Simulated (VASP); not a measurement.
# MnRh (P1) in VASP: single point with LDA

Aim: the single point of MnRh with LDA.

All numbers are computed with VASP 6.6.1; they aren't measurements. Logs are shortened: lines on timing, memory, paths and dates and some standing lists are left out, and cuts for length are marked.

## Step 1: The cell of the first run

The typed cell holds 2 atoms: a = 3.046 Å, b = 3.114 Å, c = 3.040 Å, α = 90.99°, β = 89.74°, γ = 90.89°.

## Step 2: Single point, LDA, collinear spin, ferromagnetic start

The input, INCAR:

```
SYSTEM = MnRh
PREC = Accurate
ENCUT = 520
EDIFF = 1E-6
ISMEAR = -1
SIGMA = 0.1
LREAL = .False.
LASPH = .True.
NELM = 150
ALGO = Normal
ISIF = 2
LWAVE = .False.
LCHARG = .False.
ISPIN = 2
MAGMOM = 4 0
LORBIT = 11
LMAXMIX = 4
GGA = CA
NBANDS = 25
```

The input, KPOINTS:

```
Automatic mesh
0
Gamma
  5 5 5
  0 0 0
```

The input, POSCAR:

```
MnRh
1.0
    3.0454900000     -0.0238500000      0.0069100000
   -0.0238500000      3.1141700000     -0.0266100000
    0.0069100000     -0.0266100000      3.0402100000
Mn Rh
1 1
Direct
    0.0019000000      0.9991000000      0.0053100000
    0.4871300000      0.5007600000      0.5052700000
```

Potentials or basis: VASP PAW LDA potentials, release 64 (Mn_pv, Rh_pv).

Command:

```sh
cat potpaw_LDA.64/Mn_pv/POTCAR potpaw_LDA.64/Rh_pv/POTCAR > POTCAR
mpirun -np 1 vasp_std > vasp.out
```

OUTCAR:

```text
SYSTEM = MnRh
   PREC = Accurate
   ENCUT = 520
   EDIFF = 1E-6
   ISMEAR = -1
   LREAL = .False.
   LASPH = .True.
   NELM = 150
   ISIF = 2
   ISPIN = 2
   LORBIT = 11
   GGA = CA

 ion  position               nearest neighbor table
   1  0.002  0.999  0.005-   2 2.61   2 2.62   2 2.63   2 2.65   2 2.66   2 2.68   2 2.68   2 2.72

   2  0.487  0.501  0.505-   1 2.61   1 2.62   1 2.63   1 2.65   1 2.66   1 2.68   1 2.68   1 2.72

  LATTYP: Found a triclinic cell.
 ALAT       =     3.0455912251
 B/A-ratio  =     1.4097328616
 C/A-ratio  =     1.7659267189
 COS(alpha) =     0.0006561772
 COS(beta)  =     0.5778608552
 COS(gamma) =     0.7060897731

  Lattice vectors:

 A1 = (  -3.0454900000,   0.0238500000,  -0.0069100000)
 A2 = (  -3.0385800000,  -0.0027600000,   3.0333000000)
 A3 = (  -3.0762500000,   3.1646300000,  -3.0737300000)

Analysis of symmetry for initial positions (statically):
=====================================================================
 Subroutine PRICEL returns:
 Original cell was already a primitive cell.

 Routine SETGRP: Setting up the symmetry group for a
 triclinic supercell.

 Subroutine GETGRP returns: Found  1 space group operations
 (whereof  1 operations were pure point group operations)
 out of a pool of  2 trial point group operations.

The static configuration has the point symmetry C_1 .

Analysis of symmetry for dynamics (positions and initial velocities):
=====================================================================
 Subroutine PRICEL returns:
 Original cell was already a primitive cell.

 Routine SETGRP: Setting up the symmetry group for a
 triclinic supercell.

 Subroutine GETGRP returns: Found  1 space group operations
 (whereof  1 operations were pure point group operations)
 out of a pool of  2 trial point group operations.

The dynamic configuration has the point symmetry C_1 .

Analysis of structural, dynamic, and magnetic symmetry:
=====================================================================
 Subroutine PRICEL returns:
 Original cell was already a primitive cell.

 Routine SETGRP: Setting up the symmetry group for a
 triclinic supercell.

 Subroutine GETGRP returns: Found  1 space group operations
 (whereof  1 operations were pure point group operations)
 out of a pool of  2 trial point group operations.

The overall configuration has the point symmetry C_1 .

 Subroutine INISYM returns: Found  1 space group operations
 (whereof  1 operations are pure point group operations),
[... 116 lines left out ...]
     AMIX_MAG =   1.60;   BMIX_MAG =  1.00
  volume/ion in A,a.u.               =      14.41        97.28
  Fermi-wavevector in a.u.,A,eV,Ry     =   1.621238  3.063695 35.761712  2.628412
  Thomas-Fermi vector in A             =   2.715046
   LORBIT       =     11    0 simple, 1 ext, 2 COOP (PROOUT), +10 PAW based schemes
   GGA     = CA    functional components
   LHFCALC =     F    Hartree Fock is set to
   AEXX    =    0.0000 exact exchange contribution
   IVDW    =     0    specifies the selected vdW correction
   LEPSILON=     F    determine dielectric tensor
   LRPA    =     F    only Hartree local field effects (RPA)
 spin polarized calculation
  energy-cutoff  :      520.00
  volume of cell :       28.83
 maximum number of plane-waves:       792
   NGX = 11   NGY = 11   NGZ = 11

 number of electron      27.9999999 magnetization       3.9791056

 Free energy of the ion-electron system (eV)
  ---------------------------------------------------
  ext. energy  EPLUGINS =         0.00000000
  ---------------------------------------------------
  free energy    TOTEN  =       -18.42096857 eV

  energy without entropy =      -18.36761116  energy(sigma->0) =      -18.39428987

 E-fermi :   8.8677     XC(G=0): -13.3214

 val. band max:        8.7704896803   @ k =  -0.2000  -0.2000   0.4000
 cond. band min:       8.8708818062   @ k =   0.0000   0.4000   0.0000
 fundamental gap:      0.1003921258
 Fermi energy:         8.8676719697

 spin component 1

 k-point     1 :       0.0000    0.0000    0.0000
  band No.  band energies     occupation
      1     -40.2221      1.00000
      2     -40.2138      1.00000
      3     -40.2123      1.00000
      4     -37.1748      1.00000
      5     -37.1449      1.00000
      6     -37.1367      1.00000
[... 661 lines left out ...]
     24      27.0433      0.00000
     25      29.2965      0.00000

 [... further k-points ...]

 spin component 2

 k-point     1 :       0.0000    0.0000    0.0000
  band No.  band energies     occupation
      1     -37.0304      1.00000
      2     -36.9925      1.00000
      3     -36.9677      1.00000
      4     -36.6642      1.00000
      5     -36.6591      1.00000
      6     -36.6578      1.00000
[... 661 lines left out ...]
     24      27.8075      0.00000
     25      29.9712      0.00000

 [... further k-points ...]

------------------------ aborting loop because EDIFF is reached ----------------------------------------

  FORCE on cell =-STRESS in cart. coord.  units (eV):
  Direction    XX          YY          ZZ          XY          YZ          ZX
  --------------------------------------------------------------------------------------
  -------------------------------------------------------------------------------------
  Total       -3.4487069     -3.8796784     -3.4057545      0.2521162      0.2854402     -0.0564494
  in kB     -191.6568893   -215.6075030   -189.2698689     14.0109917     15.8629240     -3.1370940
  external PRESSURE =    -198.8447537 kB  Pullay stress =       0.0000000 kB

 VOLUME and BASIS-vectors are now :
 -----------------------------------------------------------------------------
  energy-cutoff  :      520.00
  volume of cell :       28.83
      direct lattice vectors                 reciprocal lattice vectors
     3.045490000 -0.023850000  0.006910000     0.328375676  0.002508689 -0.000724397
    -0.023850000  3.114170000 -0.026610000     0.002508689  0.321156032  0.002805276
     0.006910000 -0.026610000  3.040210000    -0.000724397  0.002805276  0.328950847

 POSITION                                       TOTAL-FORCE (eV/Angst)
 -----------------------------------------------------------------------------------
     -0.01801      3.11118     -0.01043        -0.180247      0.008922      0.003280
      1.47510      1.53439      1.52617         0.180247     -0.008922     -0.003280
 -----------------------------------------------------------------------------------
    total drift:                               -0.000351     -0.000593     -0.000870

  FREE ENERGIE OF THE ION-ELECTRON SYSTEM (eV)
  ---------------------------------------------------
  free  energy   TOTEN  =       -18.4209685720 eV

  energy  without entropy=      -18.3676111642  energy(sigma->0) =      -18.39428987

 total charge

# of ion       s       p       d       tot
------------------------------------------
    1        0.344   6.270   4.932  11.545
    2        0.390   6.248   7.114  13.752
--------------------------------------------------
tot          0.733  12.518  12.045  25.297

 magnetization (x)

# of ion       s       p       d       tot
------------------------------------------
    1        0.019   0.015   3.358   3.392
    2       -0.016  -0.001   0.467   0.449
--------------------------------------------------
tot          0.002   0.014   3.826   3.842
```

OSZICAR:

```text
N       E                     dE             d eps       ncg     rms          rms(c)
DAV:   1     0.293034828940E+03    0.29303E+03   -0.15838E+04  6324   0.135E+03
DAV:   2    -0.102360675515E+02   -0.30327E+03   -0.28953E+03  6536   0.407E+02
DAV:   3    -0.202852307000E+02   -0.10049E+02   -0.99116E+01  6874   0.839E+01
DAV:   4    -0.203784433422E+02   -0.93213E-01   -0.93185E-01  7244   0.801E+00
DAV:   5    -0.203800342910E+02   -0.15909E-02   -0.15907E-02  7243   0.108E+00    0.157E+01
DAV:   6    -0.249182115351E+02   -0.45382E+01   -0.37361E+01  6560   0.521E+01    0.360E+01
DAV:   7    -0.184987720012E+02    0.64194E+01   -0.51228E+01  6922   0.445E+01    0.828E+00
DAV:   8    -0.184188062342E+02    0.79966E-01   -0.61555E-01  6570   0.749E+00    0.361E+00
DAV:   9    -0.184253204023E+02   -0.65142E-02   -0.83536E-02  7553   0.298E+00    0.166E+00
DAV:  10    -0.184208180271E+02    0.45024E-02   -0.22767E-02  7240   0.148E+00    0.697E-01
DAV:  11    -0.184208676845E+02   -0.49657E-04   -0.32415E-03  7235   0.472E-01    0.315E-01
DAV:  12    -0.184209684720E+02   -0.10079E-03   -0.65766E-04  7024   0.322E-01    0.683E-02
DAV:  13    -0.184209680437E+02    0.42833E-06   -0.68249E-05  7237   0.910E-02    0.289E-02
DAV:  14    -0.184209685720E+02   -0.52835E-06   -0.80531E-06  7025   0.349E-02
   1 F= -.18420969E+02 E0= -.18394290E+02  d E =-.533574E-01  mag=     3.9794
```

stdout:

```text
POSCAR found type information on POSCAR MnRh
 POSCAR found :  2 types and       2 ions
 scaLAPACK will be used
 LDA part: xc-table for (Slater(with rela. corr.)+CA(PZ))
 , standard interpolation
 POSCAR, INCAR and KPOINTS ok, starting setup
 FFT: planning ... GRIDC
 FFT: planning ... GRID_SOFT
 FFT: planning ... GRID
 WAVECAR not read
 entering main loop
```

Wall time 79 s (1 thread of Intel Xeon 8259CL, shared host); peak memory 0.18 GiB.

What came out:

```
Free energy                                           : -18.4210 eV
Pressure                                              : -19.9 GPa
Largest force                                         : 0.180 eV/Å
Band gap on the k mesh                                : zero (filled and empty bands overlap)
Net moment                                            : 3.98 μB per cell
Site moments                                          : Mn +3.39; Rh +0.45 μB
Valence electrons inside the program's atomic spheres : Mn 11.54; Rh 13.75
```

Forces in eV/Å, atoms in the order of the input:
```
Mn  -0.180  0.009  0.003
Rh   0.180 -0.009 -0.003
```

Caveat: the k points lie up to 0.41 Å⁻¹ apart, too coarse for converged energies and pressures of a metal.
